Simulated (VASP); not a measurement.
# VN2 (I4/mcm) in VASP: notebook, part 2 of 2

VASP 6.6.1.

**4. Relaxation of shape and atoms at fixed volume, PBEsol (7.65 Å³/atom)**

This run uses another cell than the first one, of 7.65 Å³/atom.

File INCAR:

```
SYSTEM = VN2
PREC = Accurate
ENCUT = 600
EDIFF = 1E-6
ISMEAR = 0
SIGMA = 0.1
LREAL = .False.
LASPH = .True.
NELM = 100
ALGO = Normal
ISIF = 4
LWAVE = .False.
LCHARG = .False.
GGA = PS
IBRION = 2
NSW = 50
EDIFFG = -0.01
```

File KPOINTS:

```
regular mesh
0
Gamma
  12 12 12
  0 0 0
```

File POSCAR:

```
VN2
1.0
   -2.1514162794      2.1514162794      2.4795927610
    2.1514162794     -2.1514162794      2.4795927610
    2.1514162794      2.1514162794     -2.4795927610
V N
2 4
Direct
    0.2500000000      0.2500000000      0.0000000000
    0.7500000000      0.7500000000      0.0000000000
    0.1142608421      0.6142608421      0.7285216842
    0.6142608421      0.8857391579      0.5000000000
    0.8857391579      0.3857391579      0.2714783158
    0.3857391579      0.1142608421      0.5000000000
```

Potentials or basis: VASP PAW PBE potentials, release 64 (V_sv, N).

On the command line:

```sh
cat potpaw_PBE.64/V_sv/POTCAR potpaw_PBE.64/N/POTCAR > POTCAR
mpirun -np 1 vasp_std > vasp.out
```

OUTCAR:

```text
SYSTEM = VN2
   PREC = Accurate
   ENCUT = 600
   EDIFF = 1E-6
   ISMEAR = 0
   LREAL = .False.
   LASPH = .True.
   NELM = 100
   ISIF = 4
   GGA = PS
   IBRION = 2
   NSW = 50
   EDIFFG = -0.01

 ion  position               nearest neighbor table
   1  0.250  0.250  0.000-   5 2.13   3 2.13   6 2.13   6 2.13   4 2.13   4 2.13   3 2.13   5 2.13
                             2 2.48   2 2.48
   2  0.750  0.750  0.000-   5 2.13   3 2.13   4 2.13   4 2.13   6 2.13   6 2.13   5 2.13   3 2.13
                             1 2.48   1 2.48
   3  0.114  0.614  0.729-   5 1.39   1 2.13   2 2.13   2 2.13   1 2.13
   4  0.614  0.886  0.500-   6 1.39   2 2.13   1 2.13   2 2.13   1 2.13
   5  0.886  0.386  0.271-   3 1.39   2 2.13   1 2.13   2 2.13   1 2.13
   6  0.386  0.114  0.500-   4 1.39   1 2.13   2 2.13   1 2.13   2 2.13

  LATTYP: Found a body centered tetragonal cell.
 ALAT       =     4.3028325588
 C/A-ratio  =     1.1525397408

  Lattice vectors:

 A1 = (  -2.1514162794,   2.1514162794,   2.4795927610)
 A2 = (   2.1514162794,  -2.1514162794,   2.4795927610)
 A3 = (   2.1514162794,   2.1514162794,  -2.4795927610)

Analysis of symmetry for initial positions (statically):
=====================================================================
 Subroutine PRICEL returns:
 Original cell was already a primitive cell.

 Routine SETGRP: Setting up the symmetry group for a
 body centered tetragonal supercell.

 Subroutine GETGRP returns: Found 16 space group operations
 (whereof  8 operations were pure point group operations)
 out of a pool of 16 trial point group operations.

The static configuration has the point symmetry C_4h.
 The point group associated with its full space group is D_4h.

Analysis of symmetry for dynamics (positions and initial velocities):
=====================================================================
 Subroutine PRICEL returns:
 Original cell was already a primitive cell.

 Routine SETGRP: Setting up the symmetry group for a
 body centered tetragonal supercell.

 Subroutine GETGRP returns: Found 16 space group operations
[... 141 lines left out ...]
   LEPSILON=     F    determine dielectric tensor
   LRPA    =     F    only Hartree local field effects (RPA)
 conjugate gradient relaxation of ions
 non-spin polarized calculation
 Gauss-broadening in eV      SIGMA  =   0.10
  energy-cutoff  :      600.00
  volume of cell :       45.91
 maximum number of plane-waves:      1552
   NGX = 15   NGY = 15   NGZ = 15

--------------------------------------- Ionic step        1  -------------------------------------------

 number of electron      45.9999993 magnetization

 Free energy of the ion-electron system (eV)
  ---------------------------------------------------
  ext. energy  EPLUGINS =         0.00000000
  ---------------------------------------------------
  free energy    TOTEN  =       -56.96364206 eV

  energy without entropy =      -56.95077790  energy(sigma->0) =      -56.95720998

------------------------ aborting loop because EDIFF is reached ----------------------------------------

  FORCE on cell =-STRESS in cart. coord.  units (eV):
  Direction    XX          YY          ZZ          XY          YZ          ZX
  --------------------------------------------------------------------------------------
  -------------------------------------------------------------------------------------
  Total       -2.8327327     -2.8327327     -2.5081957      0.0000000      0.0000000      0.0000000
  in kB      -98.8614392    -98.8614392    -87.5352057      0.0000000      0.0000000      0.0000000
  external PRESSURE =     -95.0860280 kB  Pullay stress =       0.0000000 kB
[... 147 lines left out ...]
--------------------------------------- Ionic step        5  -------------------------------------------

 number of electron      45.9999994 magnetization

 Free energy of the ion-electron system (eV)
  ---------------------------------------------------
  ext. energy  EPLUGINS =         0.00000000
  ---------------------------------------------------
  free energy    TOTEN  =       -56.96458830 eV

  energy without entropy =      -56.95162965  energy(sigma->0) =      -56.95810898

 E-fermi :  11.4255     XC(G=0): -13.9046

 val. band max:       11.4216518192   @ k =   0.5000   0.5000   0.4167
 cond. band min:      11.4287987634   @ k =  -0.3333   0.4167   0.3333
 fundamental gap:      0.0071469441
 Fermi energy:        11.4255108662

 k-point     1 :       0.0000    0.0000    0.0000
  band No.  band energies     occupation
      1     -53.9308      2.00000
      2     -53.7605      2.00000
      3     -28.1506      2.00000
      4     -27.8930      2.00000
      5     -27.8930      2.00000
      6     -27.8854      2.00000
[... 709 lines left out ...]
     26      12.4292      0.00000
     27      12.9370      0.00000

 [... further k-points ...]

------------------------ aborting loop because EDIFF is reached ----------------------------------------

  FORCE on cell =-STRESS in cart. coord.  units (eV):
  Direction    XX          YY          ZZ          XY          YZ          ZX
  --------------------------------------------------------------------------------------
  -------------------------------------------------------------------------------------
  Total       -2.6240203     -2.6240203     -2.6290094      0.0000000      0.0000000      0.0000000
  in kB      -91.5774436    -91.5774436    -91.7515612      0.0000000      0.0000000      0.0000000
  external PRESSURE =     -91.6354828 kB  Pullay stress =       0.0000000 kB
[... 21 lines left out ...]
  FREE ENERGIE OF THE ION-ELECTRON SYSTEM (eV)
  ---------------------------------------------------
  free  energy   TOTEN  =       -56.9645882972 eV

  energy  without entropy=      -56.9516296545  energy(sigma->0) =      -56.95810898

 reached required accuracy - stopping structural energy minimisation
```

CONTCAR:

```text
VN2
   1.00000000000000
    -2.1499428996304193    2.1499428996304193    2.4829925105124819
     2.1499428996304193   -2.1499428996304193    2.4829925105124819
     2.1499428996304193    2.1499428996304193   -2.4829925105124819
  V               N
     2     4
Direct
     0.2500000000000000    0.2500000000000000    0.0000000000000000
     0.7500000000000000    0.7500000000000000    0.0000000000000000
     0.1138073304877842    0.6138073304877841    0.7276146609755613
     0.6138073304877841    0.8861926695122159    0.5000000000000000
     0.8861926695122159    0.3861926695122158    0.2723853390244387
     0.3861926695122158    0.1138073304877842    0.5000000000000000

  0.00000000E+00  0.00000000E+00  0.00000000E+00
  0.00000000E+00  0.00000000E+00  0.00000000E+00
  0.00000000E+00  0.00000000E+00  0.00000000E+00
  0.00000000E+00  0.00000000E+00  0.00000000E+00
  0.00000000E+00  0.00000000E+00  0.00000000E+00
  0.00000000E+00  0.00000000E+00  0.00000000E+00
```

Run time: 16 min. Hardware: 1 thread of Oxide Virtual Turin-like, shared host; peak memory 0.3 GiB.

Results:

```
Free energy               : -56.9646 eV
Energy gained by relaxing : 0.2 meV/atom
Ionic steps               : 5
Pressure after relaxing   : -9.2 GPa
Band gap on the k mesh    : zero (bands 23 and 24 overlap by 0.37 eV)
```

Forces in eV/Å, atoms in the order of the input:
```
V    0.000  0.000  0.000
V    0.000  0.000  0.000
N    0.002  0.002  0.000
N   -0.002  0.002  0.000
N   -0.002 -0.002  0.000
N    0.002 -0.002  0.000
```

The path:
| step | energy change (eV) | largest force (eV/Å) | pressure (GPa) | volume (Å³) |
| --- | --- | --- | --- | --- |
| 1 | 0.0000 | 0.1348 | -9.51 | 45.91 |
| 2 | 0.0005 | 0.1878 | -8.69 | 45.91 |
| 3 | -0.0009 | 0.0065 | -9.14 | 45.91 |
| 4 | -0.0009 | 0.0094 | -9.12 | 45.91 |
| 5 | -0.0009 | 0.0025 | -9.16 | 45.91 |

Final structure:
```cif
data_structure
_symmetry_space_group_name_H-M 'P 1'
_symmetry_Int_Tables_number 1
_cell_length_a 3.9255
_cell_length_b 3.9255
_cell_length_c 3.9255
_cell_angle_alpha 113.584
_cell_angle_beta 113.584
_cell_angle_gamma 101.527
_cell_volume 45.91
loop_
_atom_site_label
_atom_site_type_symbol
_atom_site_fract_x
_atom_site_fract_y
_atom_site_fract_z
_atom_site_occupancy
V1 V 0.25000 0.25000 0.00000 1
V2 V 0.75000 0.75000 0.00000 1
N1 N 0.11381 0.61381 0.72761 1
N2 N 0.61381 0.88619 0.50000 1
N3 N 0.88619 0.38619 0.27239 1
N4 N 0.38619 0.11381 0.50000 1
```

Levels at points of the mesh, in eV from the Fermi level:
| k point | band 20 | band 21 | band 22 | band 23 | band 24 | band 25 | band 26 | band 27 |
| --- | --- | --- | --- | --- | --- | --- | --- | --- |
| (0.00, 0.00, 0.00) | -2.96 | -2.66 | -2.60 | -2.60 | 0.77 | 0.92 | 0.92 | 1.32 |
| (0.50, 0.00, 0.00) | -3.40 | -3.16 | -3.16 | 0.17 | 0.17 | 0.74 | 0.74 | 1.04 |
| (0.50, 0.50, 0.00) | -4.66 | -2.78 | -2.64 | -1.34 | 0.01 | 0.81 | 1.12 | 1.87 |
| (0.50, 0.50, 0.50) | -2.09 | -2.09 | -0.24 | -0.19 | -0.17 | -0.07 | 0.03 | 1.88 |

Caveat: the PAW data sets were made with another functional, which shifts forces and pressure a little; the run has no spin polarisation. With open d or f shells a metallic result of PBEsol can be an artefact of self-interaction; +U or a hybrid may open a gap.

**5. Relaxation of shape and atoms at fixed volume, PBEsol (7.87 Å³/atom)**

This run uses another cell than the first one, of 7.87 Å³/atom.

File INCAR:

```
SYSTEM = VN2
PREC = Accurate ; ENCUT = 600
EDIFF = 1E-7 ; ISMEAR = 0
SIGMA = 0.1 ; LREAL = .False.
LASPH = .True. ; NELM = 80
ALGO = Normal ; ISIF = 4
LWAVE = .False. ; LCHARG = .False.
GGA = PS ; IBRION = 2
NSW = 50 ; EDIFFG = -0.01
```

KPOINTS is that of step 4.

File POSCAR:

```
VN2
1.0
   -2.1704425242      2.1704425242      2.5072712568
    2.1704425242     -2.1704425242      2.5072712568
    2.1704425242      2.1704425242     -2.5072712568
V N
2 4
Direct
    0.2500000000      0.2500000000      0.0000000000
    0.7500000000      0.7500000000      0.0000000000
    0.1135126828      0.6135126828      0.7270253656
    0.6135126828      0.8864873172      0.5000000000
    0.8864873172      0.3864873172      0.2729746344
    0.3864873172      0.1135126828      0.5000000000
```

On the command line:

```sh
cat potpaw_PBE.64/V_sv/POTCAR potpaw_PBE.64/N/POTCAR > POTCAR
mpirun -np 1 vasp_std > vasp.out
```

It took 14 min on 1 thread of Oxide Virtual Turin-like, shared host; peak memory 0.3 GiB.

The run converged. Its results:

| Item | Value |
| --- | --- |
| Free energy | -56.8581 eV |
| Energy gained by relaxing | 0.2 meV/atom |
| Ionic steps | 4 |
| Pressure after relaxing | -17.2 GPa |
| Band gap on the k mesh | zero (bands 23 and 24 overlap by 0.31 eV) |

Step by step:
| step | energy change (eV) | largest force (eV/Å) | pressure (GPa) | volume (Å³) |
| --- | --- | --- | --- | --- |
| 1 | 0.0000 | 0.1389 | -17.57 | 47.25 |
| 2 | 0.0002 | 0.1752 | -16.71 | 47.25 |
| 3 | -0.0011 | 0.0083 | -17.17 | 47.25 |
| 4 | -0.0011 | 0.0002 | -17.17 | 47.25 |

Final structure:
```
V N
1.0
    -2.16875    2.16875    2.51118
     2.16875   -2.16875    2.51118
     2.16875    2.16875   -2.51118
V N
2 4
Direct
  0.25000 0.25000 0.00000
  0.75000 0.75000 0.00000
  0.11303 0.61303 0.72606
  0.61303 0.88697 0.50000
  0.88697 0.38697 0.27394
  0.38697 0.11303 0.50000
```

Levels at points of the mesh, in eV from the Fermi level:
```tsv
k point	band 21	band 22	band 23	band 24	band 25	band 26
(0.00, 0.00, 0.00)	-2.52	-2.47	-2.47	0.74	0.90	0.90
(0.50, 0.00, 0.00)	-3.01	-3.01	0.17	0.17	0.70	0.70
(0.50, 0.50, 0.00)	-2.65	-2.54	-1.24	0.01	0.78	1.08
(0.50, 0.50, 0.50)	-1.99	-0.23	-0.18	-0.13	-0.07	0.04
```

Caveat: the PAW data sets were made with another functional, which shifts forces and pressure a little; the run has no spin polarisation.

**6. The runs side by side**

| cell | gap on the mesh (eV) | pressure (GPa) |
| --- | --- | --- |
| relaxed from a = 3.765 Å, angles 113.4, 113.4, 101.9°, 6 atoms, atomic positions A | none | 40.9 |
| relaxed from a = 3.807 Å, angles 113.4, 113.4, 101.8°, 6 atoms, atomic positions A | none | 25.1 |
| relaxed from a = 3.925 Å, angles 113.5, 113.5, 101.6°, 6 atoms, atomic positions A | none | -9.2 |
| relaxed from a = 3.963 Å, angles 113.6, 113.6, 101.5°, 6 atoms, atomic positions B | none | -17.2 |

Alike in all rows: task relaxation of shape and atoms at fixed volume; level PBEsol; potentials or basis VASP PAW PBE potentials, release 64 (V_sv, N); no spin polarisation; k mesh 12 × 12 × 12; cutoff (eV) 600; smearing gaussian 0.1 eV.

Caveats: the PAW data sets were made with another functional, which shifts forces and pressure a little; the run has no spin polarisation.

Absolute energies hang on the potentials; compare differences alone.
